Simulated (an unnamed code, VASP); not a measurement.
Two plane-wave programs on Sc2GaSbAs2

Contents of INCAR:

```
SYSTEM = Sc2GaSbAs2
ALGO = Normal ; EDIFF = 1E-6
EDIFFG = -0.04 ; ENCUT = 600
GGA = PE ; IBRION = 2
ISIF = 3 ; ISMEAR = 0
LASPH = .TRUE. ; LCHARG = .FALSE.
LREAL = .FALSE. ; LWAVE = .FALSE.
NELM = 80 ; NSW = 90
PREC = Accurate ; SIGMA = 0.1
```

Contents of KPOINTS:

```
k-points
0
G
  6 6 6
  0 0 0
```

File POSCAR:

```
Sc2GaSbAs2
1.0
   -2.1612415800      2.1612415800      6.0635782700
    2.1612415800     -2.1612415800      6.0635782700
    2.1612415800      2.1612415800     -6.0635782700
Sc Ga Sb As
2 1 1 2
Direct
    0.7500000000      0.2500000000      0.5000000000
    0.2500000000      0.7500000000      0.5000000000
    0.0000000000      0.0000000000      0.0000000000
    0.5000000000      0.5000000000      0.0000000000
    0.3530310100      0.3530310100      0.0000000000
    0.6469689900      0.6469689900      0.0000000000
```

Input for the unnamed code:

```yaml
crystal:
  lattice:
    - [-2.16124158, 2.16124158, 6.06357827]
    - [2.16124158, -2.16124158, 6.06357827]
    - [2.16124158, 2.16124158, -6.06357827]
  atoms:
    - { symbol: Sc, position: [0.75, 0.25, 0.5] }
    - { symbol: Sc, position: [0.25, 0.75, 0.5] }
    - { symbol: Ga, position: [0.0, 0.0, 0.0] }
    - { symbol: Sb, position: [0.5, 0.5, 0.0] }
    - { symbol: As, position: [0.35303101, 0.35303101, 0.0] }
    - { symbol: As, position: [0.64696899, 0.64696899, 0.0] }
basis:
  ecutwfc: 420
kpoints:
  mp_grid: { grid: [6, 6, 6] }
hamiltonian:
  xc: pbe
scf:
  occupations: { method: gaussian, width: 0.1 }
  lower_state_search: "off"
output:
  forces: true
  stress: true
  eigenvalues: true
relax:
  adjacent_minimum: "off"
  f_tol: 0.04
  max_steps: 70
  cell: { stress_tol: 0.4 }
```

Change from the starting cell: species swapped into the CeNi2B2C type (I4/mmm, No. 139).

Alike in both runs: task relaxation of cell and atoms; functional PBE; k mesh 6 × 6 × 6; occupations gaussian, width 0.1 eV; no spin polarisation.

|  | VASP | unnamed code |
| --- | --- | --- |
| version | VASP 6.6.1 | unnamed code |
| potentials or method | VASP PAW PBE potentials, release 64 (Sc_sv, Ga_d, Sb, As) | scalar-relativistic, plane waves, PAW |
| plane-wave cutoff (eV) | 600 | 420 |
| valence electrons in the cell | 50 | 80 |

```csv
,VASP,unnamed code,unnamed code less VASP
"gap on the k mesh at the Fermi level, each at its own relaxed structure (eV)",none,none,-
relaxed volume (Å³/atom),25.71,25.65,-0.064
relaxed length of the cell vector where the two differ most in proportion (Å),6.701,6.701,+0.0002
```

A gap of «none» marks a metal or a gap that the smearing closes. VASP's potentials hold 50 valence electrons a cell and the unnamed code's 80, so a difference there can come from the potentials and not from the codes.

Spin-orbit coupling is off throughout. Noted on VASP's run: the volume moved by over 15 %.

How long it took:

- unnamed code: 236 s of wall time on 1 thread of an Arm Neoverse V2, started by `dft run input.yaml --threads 1 --pin off --max-ram 2560MiB --backend cpu --events-out ev --progress --plain --runs-dir out`.

Each time is that of a single run on a shared host, so it is rough. The unnamed code's time covers its whole relaxation, of 20 steps. The unnamed code was a development build.
